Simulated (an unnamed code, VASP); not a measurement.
# C: VASP beside the unnamed code

File INCAR:

```
  PREC = Accurate
  ENCUT = 520
  EDIFF = 1E-7
  ISMEAR = 0
  SIGMA = 0.05
  LREAL = F
  LASPH = T
  NELM = 100
  ALGO = Normal
  ISIF = 2
  LWAVE = F
  LCHARG = T
  LELF = T
  LVHAR = T
  NBANDS = 36
```

KPOINTS

```
Automatic mesh
0
Gamma
  12 12 2
```

POSCAR

```
C
1.0
    2.3758000000      0.0000000000      0.0000000000
   -1.1879000000      2.0575031543      0.0000000000
    0.0000000000      0.0000000000     12.0869000000
C
12
Direct
    0.0000000000      0.0000000000      0.1868599868
    0.0000000000      0.0000000000      0.6868599868
    0.0000000000      0.0000000000      0.3131400132
    0.0000000000      0.0000000000      0.8131400132
    0.3333333333      0.6666666667      0.5207718743
    0.6666666667      0.3333333333      0.0207718743
    0.3333333333      0.6666666667      0.9792281257
    0.6666666667      0.3333333333      0.4792281257
    0.3333333333      0.6666666667      0.6450609412
    0.6666666667      0.3333333333      0.1450609412
    0.3333333333      0.6666666667      0.8549390588
    0.6666666667      0.3333333333      0.3549390588
```

Input for the unnamed code:

```yaml
crystal:
  lattice:
    - [2.3758, 0.0, 0.0]
    - [-1.1879, 2.0575031543, 0.0]
    - [0.0, 0.0, 12.0869]
  atoms:
    - { symbol: C, position: [0.0, 0.0, 0.1868599868] }
    - { symbol: C, position: [0.0, 0.0, 0.6868599868] }
    - { symbol: C, position: [0.0, 0.0, 0.3131400132] }
    - { symbol: C, position: [0.0, 0.0, 0.8131400132] }
    - { symbol: C, position: [0.3333333333, 0.6666666667, 0.5207718743] }
    - { symbol: C, position: [0.6666666667, 0.3333333333, 0.0207718743] }
    - { symbol: C, position: [0.3333333333, 0.6666666667, 0.9792281257] }
    - { symbol: C, position: [0.6666666667, 0.3333333333, 0.4792281257] }
    - { symbol: C, position: [0.3333333333, 0.6666666667, 0.6450609412] }
    - { symbol: C, position: [0.6666666667, 0.3333333333, 0.1450609412] }
    - { symbol: C, position: [0.3333333333, 0.6666666667, 0.8549390588] }
    - { symbol: C, position: [0.6666666667, 0.3333333333, 0.3549390588] }
basis:
  ecutwfc: 520.0
kpoints:
  mp_grid: { grid: [12, 12, 2] }
hamiltonian:
  xc: lda
  pseudopotentials: { kind: paw, paw: { folder: soft_1 } }
scf:
  occupations: { method: gaussian, width: 0.05 }
output:
  forces: true
  stress: true
  eigenvalues: true
```

Alike in both runs: task single point; functional LDA; k mesh 12 × 12 × 2; occupations gaussian, width 0.05 eV; no spin polarisation.

```csv
,VASP,unnamed code
version,VASP 6.6.1,unnamed code
potentials or method,"VASP PAW LDA potentials, release 64 (C), cutoff 520 eV","scalar-relativistic, plane waves, PAW"
valence electrons in the cell,48,48
```

VASP gave:

```
gap on the k mesh at the Fermi level (eV) : 4.91
least direct gap on the mesh (eV)         : 5.00
rms of the force components (eV/Å)        : 0.213
```

Problem. What did the unnamed code give for the same quantities?

Solution. gap on the k mesh at the Fermi level (eV): 4.92; least direct gap on the mesh (eV): 5.00; rms of the force components (eV/Å): 0.206.

LDA's correlation is that of Perdew and Zunger in VASP and of Perdew and Wang (1992) in the unnamed code. Atom by atom the forces differ by 0.007 eV/Å (rms over components).

Cost of the runs:

- unnamed code: 5.5 s of wall time on 2 threads of an Arm Neoverse N1, started by `dft run input.yaml --threads 2 --pin off --max-ram 4096MiB --backend cpu --events-out ev --progress --plain --runs-dir out`.

Each run was timed once on a host shared with other jobs, which can slow it. A time includes anything else that the run computed. The unnamed code was a development build.
